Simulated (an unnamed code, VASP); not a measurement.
## One calculation of KF, two programs

Contents of INCAR:

```
  PREC = Accurate
  ENCUT = 1350
  EDIFF = 1E-7
  ISMEAR = -1
  SIGMA = 0.05
  LREAL = False
  LASPH = True
  NELM = 120
  ALGO = Normal
  ISIF = 3
  LWAVE = False
  LCHARG = False
  GGA = PE
  IBRION = 2
  NSW = 100
  EDIFFG = -0.005
  GGA_COMPAT = False
  NELMIN = 4
```

KPOINTS

```
regular mesh
0
Gamma
  11 11 11
```

Contents of POSCAR:

```
KF
1.0
    0.0000000000      2.5884303890      2.5884303890
    2.5884303890      0.0000000000      2.5884303890
    2.5884303890      2.5884303890      0.0000000000
K F
1 1
Direct
    0.0000000000      0.0000000000      0.0000000000
    0.2500000000      0.2500000000      0.2500000000
```

Input for the unnamed code:

```yaml
crystal:
  lattice:
    - [0.0, 2.588430389, 2.588430389]
    - [2.588430389, 0.0, 2.588430389]
    - [2.588430389, 2.588430389, 0.0]
  atoms:
    - { symbol: K, position: [0.0, 0.0, 0.0] }
    - { symbol: F, position: [0.25, 0.25, 0.25] }
kpoints:
  mp_grid: { grid: [11, 11, 11] }
scf:
  occupations: { method: fermi_dirac, width: 0.05 }
hamiltonian:
  xc: pbe
  pseudopotentials: { kind: paw }
output:
  forces: true
  stress: true
relax:
  f_tol: 0.005
  max_steps: 80
  cell: {}
```

Alike in both runs: task relaxation of cell and atoms; functional PBE; k mesh 11 × 11 × 11; occupations fermi-dirac, width 0.05 eV; no spin polarisation.

```csv
,VASP,unnamed code
version,VASP 6.6.1,unnamed code
potentials or method,"VASP PAW PBE potentials, release 64 (K_sv, F_h)","PAW with the unnamed code's default frozen-core files, scalar-relativistic"
plane-wave cutoff (eV),1350,420
valence electrons in the cell,16,16
```

|  | VASP | unnamed code | unnamed code less VASP |
| --- | --- | --- | --- |
| relaxed volume (Å³/atom) | 26.47 | 26.33 | -0.150 |
| relaxed length of the cell vector where the two differ most in proportion (Å) | 4.215 | 4.207 | -0.0080 |

Noted on VASP's run: the volume moved by over 15 %.
